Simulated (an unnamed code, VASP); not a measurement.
This is a calculation of CS2 for VASP 6.6.1.

The input INCAR:

```
SYSTEM = CS2
ALGO = Normal ; EDIFF = 1E-6
EDIFFG = -0.01 ; ENCUT = 600
GGA = PS ; IBRION = 2
ISIF = 3 ; ISMEAR = -1
LASPH = .TRUE. ; LCHARG = .FALSE.
LREAL = .FALSE. ; LWAVE = .FALSE.
NELM = 100 ; NSW = 60
PREC = Accurate ; SIGMA = 0.05
```

The input KPOINTS:

```
k-points
0
G
  6 6 3
  0 0 0
```

The input POSCAR:

```
CS2
1.0
    3.6457880000     -2.9943140000      0.0000000000
    3.6457880000      2.9943140000      0.0000000000
    0.0000000000      0.0000000000      9.8512570000
S C
4 2
Direct
    0.1815210000      0.8184790000      0.8868670000
    0.3184790000      0.6815210000      0.3868670000
    0.6815210000      0.3184790000      0.6131330000
    0.8184790000      0.1815210000      0.1131330000
    0.5000000000      0.5000000000      0.5000000000
    0.0000000000      0.0000000000      0.0000000000
```

Potentials or basis: VASP PAW PBE potentials, release 64 (S, C).

Launch:

```bash
$ cat potpaw_PBE.64/S/POTCAR potpaw_PBE.64/C/POTCAR > POTCAR
$ mpirun -np 1 vasp_std > vasp.out
```

Translate it to the unnamed code. Potentials there: unnamed-code PAW.

As run (the cutoff follows the program's own potentials):

File input.yaml:

```yaml
crystal:
  lattice:
    - [3.645788, -2.994314, 0.0]
    - [3.645788, 2.994314, 0.0]
    - [0.0, 0.0, 9.851257]
  atoms:
    - { symbol: S, position: [0.181521, 0.818479, 0.886867] }
    - { symbol: S, position: [0.318479, 0.681521, 0.386867] }
    - { symbol: S, position: [0.681521, 0.318479, 0.613133] }
    - { symbol: S, position: [0.818479, 0.181521, 0.113133] }
    - { symbol: C, position: [0.5, 0.5, 0.5] }
    - { symbol: C, position: [0.0, 0.0, 0.0] }
hamiltonian:
  xc: pbesol
  pseudopotentials: { kind: paw }
kpoints:
  mp_grid: { grid: [6, 6, 3] }
scf:
  occupations: { method: fermi_dirac, width: 0.05 }
output:
  forces: true
  stress: true
  eigenvalues: true
relax:
  f_tol: 0.01
  max_steps: 40
  cell: { stress_tol: 0.05 }
```

Potentials or basis: unnamed-code PAW.

Launch:

```console
$ dft run input.yaml --threads 1 --pin off --max-ram 3584MiB --backend cpu --events-out ev --progress --plain --runs-dir out
```

Both were run:

|  | VASP | unnamed code | unnamed code less VASP |
| --- | --- | --- | --- |
| gap on the k mesh at the Fermi level, each at its own relaxed structure (eV) | 2.92 | 2.91 | -0.009 |
| relaxed volume (Å³/atom) | 26.57 | 27.53 | +0.960 |
| relaxed length of the cell vector where the two differ most in proportion (Å) | 9.137 | 9.465 | +0.3281 |

VASP's potentials were made for PBE, not for PBEsol.

Noted on VASP's run: the volume moved by over 15 %. Noted on the unnamed code's run: the volume moved by over 15 %; odd divisions of the mesh miss points on the zone boundary, where band edges often lie, so the gap on the mesh can be too wide; the plane-wave basis is chosen anew once the cell has moved, so the energies of steps on either side of that aren't comparable.

Time and hardware:

|  | VASP | unnamed code |
| --- | --- | --- |
| wall time | not given | 84 s |
| run on | 1 core | 1 thread |
| processor | Intel Xeon Platinum 8488C (Sapphire Rapids) | Intel Xeon at 2.3 GHz |
| launch command | `mpirun -np 1 vasp_std > vasp.out` | `dft run input.yaml --threads 1 --pin off --max-ram 3584MiB --backend cpu --events-out ev --progress --plain --runs-dir out` |

Each run was timed once on a host shared with other jobs, which can slow it. The unnamed code's time covers its whole relaxation, of 17 steps. The unnamed code was a development build.
